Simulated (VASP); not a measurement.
# As in VASP: single point with HSE06

Aim: the single point of As with HSE06.

All numbers are computed with VASP 6.6.1; they aren't measurements. Logs are shortened: lines on timing, memory, paths and dates and some standing lists are left out, and cuts for length are marked.

## (1) The cell of the first run

The cell holds a sheet with vacuum, 2 atoms: a = 3.519 Å, b = 3.519 Å, c = 17.396 Å, α = 90.00°, β = 90.00°, γ = 120.00°.

## (2) Single point, HSE06

File POSCAR:

```
As
1.0
    3.5185784802      0.0000000000      0.0000000000
   -1.7592892401      3.0471783491      0.0000000000
    0.0000000000      0.0000000000     17.3956058377
As
2
Direct
    0.3333333333      0.6666666667      0.4598862537
    0.6666666667      0.3333333333      0.5401137463
```

File INCAR.step1:

```
PREC     = Accurate       # precision mode
ENCUT    = 400            # plane-wave cutoff, eV
EDIFF    = 1E-5           # SCF threshold, eV
ISMEAR   = 0              # smearing method
SIGMA    = 0.03           # smearing width, eV
LREAL    = False          # projectors in reciprocal space
LASPH    = True           # aspherical terms in the spheres
NELM     = 120            # most SCF steps
ALGO     = Normal         # electronic algorithm
ISIF     = 2              # what is computed and relaxed
LWAVE    = True           # write WAVECAR
LDIPOL   = True         
IDIPOL   = 3            
DIPOL    = 0.5 0.5 0.500
NBANDS   = 12             # bands
GGA      = PE             # functional
GGA_COMPAT= False        
NELMDL   = -8
```

File INCAR.step2:

```
PREC     = Accurate       # precision mode
ENCUT    = 400            # plane-wave cutoff, eV
EDIFF    = 1E-6           # SCF threshold, eV
ISMEAR   = 0              # smearing method
SIGMA    = 0.03           # smearing width, eV
LREAL    = False          # projectors in reciprocal space
LASPH    = True           # aspherical terms in the spheres
NELM     = 120            # most SCF steps
ALGO     = Normal         # electronic algorithm
ISIF     = 2              # what is computed and relaxed
LWAVE    = False          # write WAVECAR
LCHARG   = True           # write CHGCAR
LDIPOL   = True         
IDIPOL   = 3            
DIPOL    = 0.5 0.5 0.500
GGA      = PE             # functional
LHFCALC  = True           # exact exchange
HFSCREEN = 0.2079         # screening, 1/A
PRECFOCK = Normal       
LELF     = True           # ELF
LVHAR    = True         
LVACPOTAV= True         
NBANDS   = 12             # bands
ISTART   = 1            
GGA_COMPAT= False
```

File KPOINTS:

```
regular mesh
0
Gamma
  6 6 1
```

Potentials or basis: VASP PAW PBE potentials, release 64 (As).

On the command line:

```console
cat potpaw_PBE.64/As/POTCAR > POTCAR
cp INCAR.step1 INCAR
mpirun -np 1 vasp_std > vasp.out
cp INCAR.step2 INCAR
mpirun -np 1 vasp_std > vasp.out
```

OUTCAR:

```text
PREC = Accurate
   ENCUT = 400
   EDIFF = 1E-6
   ISMEAR = 0
   LREAL = False
   LASPH = True
   NELM = 120
   ISIF = 2
   GGA = PE
   LHFCALC = True
   HFSCREEN = 0.2079
   PRECFOCK = Normal
   ISTART = 1

 ion  position               nearest neighbor table
   1  0.333  0.667  0.460-   2 2.46   2 2.46   2 2.46
   2  0.667  0.333  0.540-   1 2.46   1 2.46   1 2.46

  LATTYP: Found a hexagonal cell.
 ALAT       =     3.5185784802
 C/A-ratio  =     4.9439300375

  Lattice vectors:

 A1 = (   3.5185784802,   0.0000000000,   0.0000000000)
 A2 = (  -1.7592892401,   3.0471783491,   0.0000000000)
 A3 = (   0.0000000000,   0.0000000000,  17.3956058377)

Analysis of symmetry for initial positions (statically):
=====================================================================
 Subroutine PRICEL returns:
 Original cell was already a primitive cell.

 Routine SETGRP: Setting up the symmetry group for a
 hexagonal supercell.

 Subroutine GETGRP returns: Found 12 space group operations
 (whereof 12 operations were pure point group operations)
 out of a pool of 24 trial point group operations.

The static configuration has the point symmetry D_3d.

Analysis of symmetry for dynamics (positions and initial velocities):
=====================================================================
 Subroutine PRICEL returns:
 Original cell was already a primitive cell.

 Routine SETGRP: Setting up the symmetry group for a
 hexagonal supercell.

 Subroutine GETGRP returns: Found 12 space group operations
 (whereof 12 operations were pure point group operations)
 out of a pool of 24 trial point group operations.

The dynamic configuration has the point symmetry D_3d.

 Subroutine INISYM returns: Found 12 space group operations
 (whereof 12 operations are pure point group operations),
 and found     1 'primitive' translations

----------------------------------------------------------------------------------------

                                     Primitive cell

  volume of cell :     186.5111

  direct lattice vectors                    reciprocal lattice vectors
     3.518578480  0.000000000  0.000000000     0.284205683  0.164086228  0.000000000
    -1.759289240  3.047178349  0.000000000     0.000000000  0.328172455  0.000000000
     0.000000000  0.000000000 17.395605838     0.000000000  0.000000000  0.057485782

  length of vectors
     3.518578480  3.518578480 17.395605838     0.328172455  0.328172455  0.057485782

  position of ions in fractional coordinates (direct lattice)
     0.333333333  0.666666667  0.459886254
     0.666666667  0.333333333  0.540113746

[... 82 lines left out ...]
   LORBIT       =      0    0 simple, 1 ext, 2 COOP (PROOUT), +10 PAW based schemes
   GGA     = PE    functional components
   LHFCALC =     T    Hartree Fock is set to
   PRECFOCK=normal    Normal, Fast or Accurate (Low or Medium for compatibility)
   ENCUT4O =  -1.0   cutoff for four orbital integrals eV
   NKREDX  =     1    reduce k-point grid by
   NKREDY  =     1    reduce k-point grid by
   NKREDZ  =     1    reduce k-point grid by
   AEXX    =    0.2500 exact exchange contribution
   HFSCREEN=    0.2079 screening length (either q_TF or 0.3 A-1)
   HFSCREENC=   0.2079 screening length for correlation (either q_TF or 0.3 A-1)
   ENCUTFOCK=  -1.0 apply spherical cutoff to Coloumb kernel
   IVDW    =     0    specifies the selected vdW correction
   LEPSILON=     F    determine dielectric tensor
   LRPA    =     F    only Hartree local field effects (RPA)
 non-spin polarized calculation
 Gauss-broadening in eV      SIGMA  =   0.03
  energy-cutoff  :      400.00
  volume of cell :      186.51
 maximum number of plane-waves:      3416
 NGX is ok and might be reduce to    24

 number of electron      10.0000002 magnetization

 dipolmoment           0.000000      0.000000      0.000000 electrons x Angstroem

 Free energy of the ion-electron system (eV)
  ---------------------------------------------------
  ext. energy  EPLUGINS =         0.00000000
  ---------------------------------------------------
  free energy    TOTEN  =       -11.20843050 eV

  energy without entropy =      -11.20843050  energy(sigma->0) =      -11.20843050

 E-fermi :  -3.1989     XC(G=0):  -2.5318

 val. band max:       -3.3452900947   @ k =   0.0000   0.0000   0.0000
 cond. band min:      -1.2631942357   @ k =   0.3333  -0.0000   0.0000
 fundamental gap:      2.0820958591
 Fermi energy:        -3.1989044905

 k-point     1 :       0.0000    0.0000    0.0000
  band No.  band energies     occupation
      1     -18.7935      2.00000
      2     -11.5084      2.00000
      3      -4.3150      2.00000
      4      -3.3453      2.00000
      5      -3.3453      2.00000
      6      -0.3422      0.00000
      7       1.0169      0.00000
      8       1.0169      0.00000
      9       1.9535      0.00000
     10       2.1006      0.00000
     11       3.1893      0.00000
     12       3.9991      0.00000
[... 76 lines left out ...]
 k-point     7 :       0.3333    0.3333    0.0000
  band No.  band energies     occupation
      1     -14.5291      2.00000
      2     -14.5291      2.00000
      3      -8.5662      2.00000
      4      -5.8006      2.00000
      5      -5.8006      2.00000
      6      -0.9942      0.00000
      7       2.0314      0.00000
      8       2.0314      0.00000
      9       5.3829      0.00000
     10       6.6107      0.00000
     11       6.6107      0.00000
     12       7.2210      0.00000

------------------------ aborting loop because EDIFF is reached ----------------------------------------

  FORCE on cell =-STRESS in cart. coord.  units (eV):
  Direction    XX          YY          ZZ          XY          YZ          ZX
  --------------------------------------------------------------------------------------
  -------------------------------------------------------------------------------------
  Total        0.5505655      0.5505655     -0.3807159      0.0000000      0.0000000      0.0000000
  in kB        4.7294964      4.7294964     -3.2704458      0.0000000      0.0000000      0.0000000
  external PRESSURE =       2.0628490 kB  Pullay stress =       0.0000000 kB

 VOLUME and BASIS-vectors are now :
 -----------------------------------------------------------------------------
  energy-cutoff  :      400.00
  volume of cell :      186.51
      direct lattice vectors                 reciprocal lattice vectors
     3.518578480  0.000000000  0.000000000     0.284205683  0.164086228  0.000000000
    -1.759289240  3.047178349  0.000000000     0.000000000  0.328172455  0.000000000
     0.000000000  0.000000000 17.395605838     0.000000000  0.000000000  0.057485782

 POSITION                                       TOTAL-FORCE (eV/Angst)
 -----------------------------------------------------------------------------------
     -0.00000      2.03145      8.00000         0.000000      0.000000      0.255207
      1.75929      1.01573      9.39561        -0.000000     -0.000000     -0.255207
 -----------------------------------------------------------------------------------
    total drift:                               -0.000000     -0.000000      0.000000

  FREE ENERGIE OF THE ION-ELECTRON SYSTEM (eV)
  ---------------------------------------------------
  free  energy   TOTEN  =       -11.2084304960 eV

  energy  without entropy=      -11.2084304960  energy(sigma->0) =      -11.20843050

 vacuum level on the upper side and lower side of the slab         2.261         2.261
```

OSZICAR.step1:

```text
N       E                     dE             d eps       ncg     rms          rms(c)
DAV:   1     0.512192482737E+02    0.51219E+02   -0.27120E+03   168   0.462E+02
DAV:   2    -0.375394073462E+01   -0.54973E+02   -0.50590E+02   248   0.909E+01
DAV:   3    -0.925952778848E+01   -0.55056E+01   -0.54485E+01   228   0.341E+01
[... 12 lines left out ...]
DAV:  16    -0.927208890388E+01   -0.10011E-04   -0.16767E-06   196   0.478E-03    0.238E-03
DAV:  17    -0.927210923320E+01   -0.20329E-04   -0.47824E-06   200   0.515E-03    0.121E-03
DAV:  18    -0.927212392920E+01   -0.14696E-04   -0.29715E-07   176   0.162E-03    0.803E-04
DAV:  19    -0.927214486510E+01   -0.20936E-04   -0.12684E-06   180   0.272E-03    0.457E-04
DAV:  20    -0.927214853606E+01   -0.36710E-05   -0.18124E-07   172   0.111E-03
   1 F= -.92721485E+01 E0= -.92721485E+01  d E =-.290648E-19
```

Run time: 4.9 min. Hardware: 1 thread of Intel Xeon 8481C, shared host; peak memory 0.34 GiB.

What came out:

| Item | Value |
| --- | --- |
| Free energy | -11.2084 eV |
| Largest force | 0.255 eV/Å |
| Band gap on the k mesh | 2.08 eV (least direct gap 3.00 eV) |

Forces in eV/Å, atoms in the order of the input:
```
As   0.000  0.000  0.255
As   0.000  0.000 -0.255
```

Caveat: the PAW data sets were made with another functional, which shifts forces and pressure a little.
